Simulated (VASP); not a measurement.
# La4NbO3 (P3m1) in VASP: single point with PBE

Aim: the single point of La4NbO3 with PBE.

All numbers are computed with VASP 6.6.1; they aren't measurements. Logs are shortened: lines on timing, memory, paths and dates and some standing lists are left out, and cuts for length are marked.

### 1 The cell of the first run

Symmetry: P3m1, No. 156, trigonal system. The conventional cell has a = 3.928 Å, b = 3.928 Å, c = 14.994 Å, α = 90.00°, β = 90.00°, γ = 120.00°. La (site symmetry 3m) has 3 O at 2.45 Å and 1 Nb at 2.76 Å within 3.2 Å. Within 3.1 Å of La (site symmetry 3m) lie 4 O at 2.34 to 2.53 Å. Within 4.3 Å of La (site symmetry 3m) lie 3 Nb at 3.12 Å and 9 La at 3.93 to 4.26 Å and 1 O at 4.19 Å. Within 3.1 Å of La (site symmetry 3m) lie 5 O at 2.36 to 2.59 Å. Nb (site symmetry 3m) has 4 La at 2.76 to 3.12 Å within 3.6 Å. Within 3.1 Å of O (site symmetry 3m) lie 4 La at 2.36 to 2.53 Å and 3 O at 2.98 Å. O (site symmetry 3m) has 4 La at 2.39 to 2.45 Å within 3.2 Å. O (site symmetry 3m) has 4 La at 2.34 to 2.59 Å and 3 O at 2.98 Å within 3.1 Å.

The cell was generated, and may not be a known phase.

### 2 Single point, PBE

INCAR reads:

```
PREC     = Accurate       # precision mode
ENCUT    = 600            # plane-wave cutoff, eV
EDIFF    = 1E-6           # SCF threshold, eV
ISMEAR   = 0              # smearing method
SIGMA    = 0.1            # smearing width, eV
LREAL    = False          # projectors in reciprocal space
LASPH    = True           # aspherical terms in the spheres
NELM     = 200            # most SCF steps
ALGO     = Normal         # electronic algorithm
ISIF     = 2              # what is computed and relaxed
LWAVE    = False          # write WAVECAR
LCHARG   = True           # write CHGCAR
GGA      = PE             # functional
LELF     = True           # ELF
LVHAR    = True         
NBANDS   = 48             # bands
GGA_COMPAT= False        
LMAXMIX  = 6              # l up to which the mixer works
```

KPOINTS reads:

```
Automatic mesh
0
Gamma
  6 6 1
```

POSCAR reads:

```
La4NbO3
1.0
    3.9278677023      0.0000000000      0.0000000000
   -1.9639338511      3.4016332129      0.0000000000
    0.0000000000      0.0000000000     14.9938466981
La Nb O
4 1 3
Direct
    0.0000000000      0.0000000000      0.0126977246
    0.0000000000      0.0000000000      0.5801307988
    0.3333333333      0.6666666667      0.3396397922
    0.3333333333      0.6666666667      0.7920636778
    0.0000000000      0.0000000000      0.1968879076
    0.0000000000      0.0000000000      0.7486887754
    0.3333333333      0.6666666667      0.9514412421
    0.3333333333      0.6666666667      0.6192480614
```

Potentials or basis: VASP PAW PBE potentials, release 64 (La, Nb_sv, O).

The run is started by

```sh
cat potpaw_PBE.64/La/POTCAR potpaw_PBE.64/Nb_sv/POTCAR potpaw_PBE.64/O/POTCAR > POTCAR
mpirun -np 1 vasp_std > vasp.out
```

OUTCAR:

```text
PREC = Accurate
   ENCUT = 600
   EDIFF = 1E-6
   ISMEAR = 0
   LREAL = False
   LASPH = True
   NELM = 200
   ISIF = 2
   GGA = PE

 ion  position               nearest neighbor table
   1  0.000  0.000  0.013-   7 2.45   7 2.45   7 2.45   5 2.76
   2  0.000  0.000  0.580-   8 2.34   8 2.34   8 2.34   6 2.53
   3  0.333  0.667  0.340-   5 3.12   5 3.12   5 3.12
   4  0.333  0.667  0.792-   6 2.36   6 2.36   6 2.36   7 2.39   8 2.59
   5  0.000  0.000  0.197-   1 2.76   3 3.12   3 3.12   3 3.12
   6  0.000  0.000  0.749-   4 2.36   4 2.36   4 2.36   2 2.53
   7  0.333  0.667  0.951-   4 2.39   1 2.45   1 2.45   1 2.45
   8  0.333  0.667  0.619-   2 2.34   2 2.34   2 2.34   4 2.59

  LATTYP: Found a hexagonal cell.
 ALAT       =     3.9278677023
 C/A-ratio  =     3.8172993172

  Lattice vectors:

 A1 = (   3.9278677023,   0.0000000000,   0.0000000000)
 A2 = (  -1.9639338511,   3.4016332129,   0.0000000000)
 A3 = (   0.0000000000,   0.0000000000,  14.9938466981)

Analysis of symmetry for initial positions (statically):
=====================================================================
 Subroutine PRICEL returns:
 Original cell was already a primitive cell.

 Routine SETGRP: Setting up the symmetry group for a
 hexagonal supercell.

 Subroutine GETGRP returns: Found  6 space group operations
 (whereof  6 operations were pure point group operations)
 out of a pool of 24 trial point group operations.

The static configuration has the point symmetry C_3v.

Analysis of symmetry for dynamics (positions and initial velocities):
=====================================================================
 Subroutine PRICEL returns:
 Original cell was already a primitive cell.

 Routine SETGRP: Setting up the symmetry group for a
 hexagonal supercell.

 Subroutine GETGRP returns: Found  6 space group operations
 (whereof  6 operations were pure point group operations)
 out of a pool of 24 trial point group operations.

The dynamic configuration has the point symmetry C_3v.

 Subroutine INISYM returns: Found  6 space group operations
 (whereof  6 operations are pure point group operations),
 and found     1 'primitive' translations

----------------------------------------------------------------------------------------

                                     Primitive cell

  volume of cell :     200.3353

  direct lattice vectors                    reciprocal lattice vectors
     3.927867702  0.000000000  0.000000000     0.254591060  0.146988217  0.000000000
    -1.963933851  3.401633213  0.000000000     0.000000000  0.293976433  0.000000000
     0.000000000  0.000000000 14.993846698     0.000000000  0.000000000  0.066694026

  length of vectors
     3.927867702  3.927867702 14.993846698     0.293976433  0.293976433  0.066694026

  position of ions in fractional coordinates (direct lattice)
     0.000000000  0.000000000  0.012697725
     0.000000000  0.000000000  0.580130799
     0.333333333  0.666666667  0.339639792
     0.333333333  0.666666667  0.792063678
     0.000000000  0.000000000  0.196887908
     0.000000000  0.000000000  0.748688775
     0.333333333  0.666666667  0.951441242
     0.333333333  0.666666667  0.619248061

  ion indices of the primitive-cell ions
   primitive index   ion index
                 1           1
                 2           2
                 3           3
                 4           4
                 5           5
                 6           6
                 7           7
                 8           8

----------------------------------------------------------------------------------------

 KPOINTS: Automatic mesh

Automatic generation of k-mesh.
 Grid dimensions read from file:
 generate k-points for:    6    6    1

 Generating k-lattice:

  Cartesian coordinates                     Fractional coordinates (reciprocal lattice)
     0.042431843  0.024498036  0.000000000     0.166666667  0.000000000  0.000000000
     0.000000000  0.048996072  0.000000000     0.000000000  0.166666667  0.000000000
     0.000000000  0.000000000  0.066694026     0.000000000  0.000000000  1.000000000

  Length of vectors
     0.048996072  0.048996072  0.066694026

  Shift w.r.t. Gamma in fractional coordinates (k-lattice)
     0.000000000  0.000000000  0.000000000

 Subroutine IBZKPT returns following result:
 ===========================================

 Found      7 irreducible k-points:

 Following reciprocal coordinates:
            Coordinates               Weight
  0.000000  0.000000  0.000000      1.000000
  0.166667  0.000000  0.000000      6.000000
  0.333333  0.000000  0.000000      6.000000
  0.500000 -0.000000  0.000000      3.000000
  0.166667  0.166667  0.000000      6.000000
  0.333333  0.166667  0.000000     12.000000
  0.333333  0.333333  0.000000      2.000000
   k-points           NKPTS =      7   k-points in BZ     NKDIM =      7   number of bands    NBANDS=     48
   number of dos      NEDOS =    301   number of ions     NIONS =      8
   total plane-waves  NPLWV = 122880
   dimension x,y,z NGX =    32 NGY =   32 NGZ =  120
   dimension x,y,z NGXF=    64 NGYF=   64 NGZF=  240
   ions per type =               4   1   3
   NGX,Y,Z   is equivalent  to a cutoff of  13.54, 13.54, 13.31 a.u.
   NGXF,Y,Z  is equivalent  to a cutoff of  27.09, 27.09, 26.61 a.u.
 SYSTEM =  unknown system
   PREC   = accura    normal or accurate (medium, high low for compatibility)
   ISTART =      0    job   : 0-new  1-cont  2-samecut
   ICHARG =      2    charge: 1-file 2-atom 10-const
   ISPIN  =      1    spin polarized calculation?
   LNONCOLLINEAR =      F non collinear calculations
   LSORBIT =      F    spin-orbit coupling
   LASPH  =      T    aspherical Exc in radial PAW
   ENCUT  =  600.0 eV  44.10 Ry    6.64 a.u.   7.84  7.84 29.95*2*pi/ulx,y,z
   NELM   =    200;   NELMIN=  2; NELMDL= -5     # of ELM steps
   EDIFF  = 0.1E-05   stopping-criterion for ELM
   LREAL  =      F    real-space projection
   EDIFFG = 0.1E-04   stopping-criterion for IOM
   NSW    =      0    number of steps for IOM
   IBRION =     -1    ionic relax: 0-MD 1-quasi-New 2-CG
   NFREE  =      0    steps in history (QN), initial steepest desc. (CG)
   ISIF   =      2    stress and relaxation
   ISYM   =      2    0-nonsym 1-usesym 2-fastsym
   POTIM  = 0.5000    time-step for ionic-motion
   TEBEG  =    0.0;   TEEND  =   0.0 temperature during run
   PSTRESS=    0.0 pullay stress
   NELECT =      75.0000    total number of electrons
   NUPDOWN=      -1.0000    fix difference up-down
   EMIN   =  10.00;   EMAX   =-10.00  energy-range for DOS
   EFERMI =   0.00;   METHOD = LEGACY
   ISMEAR =     0;   SIGMA  =   0.10  broadening in eV -4-tet -1-fermi 0-gaus
   EFERMI_NEDOS =   21; number of points for ismear=-14 and -15
   IALGO  =     38    algorithm
   IMIX   =      4    mixing-type and parameters
     AMIX     =   0.40;   BMIX     =  1.00
     AMIX_MAG =   1.60;   BMIX_MAG =  1.00
  volume/ion in A,a.u.               =      25.04       168.99
  Fermi-wavevector in a.u.,A,eV,Ry     =   1.179893  2.229675 18.941331  1.392149
  Thomas-Fermi vector in A             =   2.316196
   LORBIT       =      0    0 simple, 1 ext, 2 COOP (PROOUT), +10 PAW based schemes
   GGA     = PE    functional components
   LHFCALC =     F    Hartree Fock is set to
   AEXX    =    0.0000 exact exchange contribution
   IVDW    =     0    specifies the selected vdW correction
   LEPSILON=     F    determine dielectric tensor
   LRPA    =     F    only Hartree local field effects (RPA)
 non-spin polarized calculation
 Gauss-broadening in eV      SIGMA  =   0.10
  energy-cutoff  :      600.00
  volume of cell :      200.34
 maximum number of plane-waves:      6700
 NGX is ok and might be reduce to    32

 number of electron      75.0000000 magnetization

 Free energy of the ion-electron system (eV)
  ---------------------------------------------------
  ext. energy  EPLUGINS =         0.00000000
  ---------------------------------------------------
  free energy    TOTEN  =       -58.44720322 eV

  energy without entropy =      -58.38565258  energy(sigma->0) =      -58.41642790

 E-fermi :   7.5657     XC(G=0):  -9.5995

 val. band max:        7.5248045281   @ k =   0.3333   0.0000   0.0000
 cond. band min:       7.5684442228   @ k =   0.3333   0.0000   0.0000
 fundamental gap:      0.0436396947
 Fermi energy:         7.5656809635

 k-point     1 :       0.0000    0.0000    0.0000
  band No.  band energies     occupation
      1     -47.1224      2.00000
      2     -25.8182      2.00000
      3     -25.6064      2.00000
      4     -25.3315      2.00000
      5     -24.9447      2.00000
      6     -23.2463      2.00000
[... 40 lines left out ...]
     47       9.1333      0.00000
     48       9.1569      0.00000

 k-point     2 :       0.1667    0.0000    0.0000
  band No.  band energies     occupation
      1     -47.1216      2.00000
      2     -25.7827      2.00000
      3     -25.5760      2.00000
      4     -25.3057      2.00000
      5     -24.9251      2.00000
      6     -23.2561      2.00000
[... 40 lines left out ...]
     47       9.1104      0.00000
     48       9.1923      0.00000

 k-point     3 :       0.3333    0.0000    0.0000
  band No.  band energies     occupation
      1     -47.1200      2.00000
      2     -25.7100      2.00000
      3     -25.5141      2.00000
      4     -25.2534      2.00000
      5     -24.8856      2.00000
      6     -23.2749      2.00000
[... 40 lines left out ...]
     47       9.0525      0.00000
     48       9.2369      0.00000

 k-point     4 :       0.5000   -0.0000    0.0000
  band No.  band energies     occupation
      1     -47.1192      2.00000
      2     -25.6726      2.00000
      3     -25.4826      2.00000
      4     -25.2270      2.00000
      5     -24.8657      2.00000
      6     -23.2839      2.00000
[... 40 lines left out ...]
     47       9.1194      0.00000
     48       9.2271      0.00000

 k-point     5 :       0.1667    0.1667    0.0000
  band No.  band energies     occupation
      1     -47.1204      2.00000
      2     -25.7285      2.00000
      3     -25.5297      2.00000
      4     -25.2666      2.00000
      5     -24.8955      2.00000
      6     -23.2692      2.00000
[... 40 lines left out ...]
     47       9.1411      0.00000
     48       9.2134      0.00000

 k-point     6 :       0.3333    0.1667    0.0000
  band No.  band energies     occupation
      1     -47.1192      2.00000
      2     -25.6728      2.00000
      3     -25.4827      2.00000
      4     -25.2270      2.00000
      5     -24.8656      2.00000
      6     -23.2813      2.00000
[... 40 lines left out ...]
     47       9.1573      0.00000
     48       9.2340      0.00000

 k-point     7 :       0.3333    0.3333    0.0000
  band No.  band energies     occupation
      1     -47.1188      2.00000
      2     -25.6540      2.00000
      3     -25.4669      2.00000
      4     -25.2138      2.00000
      5     -24.8555      2.00000
      6     -23.2828      2.00000
[... 40 lines left out ...]
     47       9.2320      0.00000
     48       9.2873      0.00000

------------------------ aborting loop because EDIFF is reached ----------------------------------------

  FORCE on cell =-STRESS in cart. coord.  units (eV):
  Direction    XX          YY          ZZ          XY          YZ          ZX
  --------------------------------------------------------------------------------------
  -------------------------------------------------------------------------------------
  Total       -0.2971033     -0.2971033     -0.6025507     -0.0000000      0.0000000     -0.0000000
  in kB       -2.3760777     -2.3760777     -4.8188872     -0.0000000      0.0000000     -0.0000000
  external PRESSURE =      -3.1903476 kB  Pullay stress =       0.0000000 kB

 VOLUME and BASIS-vectors are now :
 -----------------------------------------------------------------------------
  energy-cutoff  :      600.00
  volume of cell :      200.34
      direct lattice vectors                 reciprocal lattice vectors
     3.927867702  0.000000000  0.000000000     0.254591060  0.146988217  0.000000000
    -1.963933851  3.401633213  0.000000000     0.000000000  0.293976433  0.000000000
     0.000000000  0.000000000 14.993846698     0.000000000  0.000000000  0.066694026

 POSITION                                       TOTAL-FORCE (eV/Angst)
 -----------------------------------------------------------------------------------
      0.00000      0.00000      0.19039         0.000000     -0.000000      0.201876
      0.00000      0.00000      8.69839         0.000000     -0.000000     -0.061857
     -0.00000      2.26776      5.09251        -0.000000      0.000000      0.009926
     -0.00000      2.26776     11.87608         0.000000     -0.000000     -0.052281
      0.00000      0.00000      2.95211        -0.000000     -0.000000     -0.067497
      0.00000      0.00000     11.22572        -0.000000     -0.000000      0.059432
     -0.00000      2.26776     14.26576        -0.000000     -0.000000     -0.086407
     -0.00000      2.26776      9.28491         0.000000     -0.000000     -0.003192
 -----------------------------------------------------------------------------------
    total drift:                                0.000000     -0.000000      0.001802

  FREE ENERGIE OF THE ION-ELECTRON SYSTEM (eV)
  ---------------------------------------------------
  free  energy   TOTEN  =       -58.4472032238 eV

  energy  without entropy=      -58.3856525804  energy(sigma->0) =      -58.41642790
```

Run time: 2.8 min. Hardware: 1 thread of Intel Xeon 8481C, shared host; peak memory 0.39 GiB.

What came out:

- Free energy: -58.4472 eV
- Pressure: -0.3 GPa
- Largest force: 0.202 eV/Å
- Band gap on the k mesh: zero (an odd number of electrons rules out a gap without spin polarisation)

Forces in eV/Å, atoms in the order of the input:
```
La   0.000  0.000  0.202
La   0.000  0.000 -0.062
La   0.000  0.000  0.010
La   0.000  0.000 -0.052
Nb   0.000  0.000 -0.067
O    0.000  0.000  0.059
O    0.000  0.000 -0.086
O    0.000  0.000 -0.003
```

Caveat: the k points lie up to 0.42 Å⁻¹ apart, too coarse for converged energies and pressures of a metal; spin-orbit coupling is left out, which moves the levels of the heavy elements.

The gap in the log of VASP goes by the Fermi energy; the results here count the filled bands.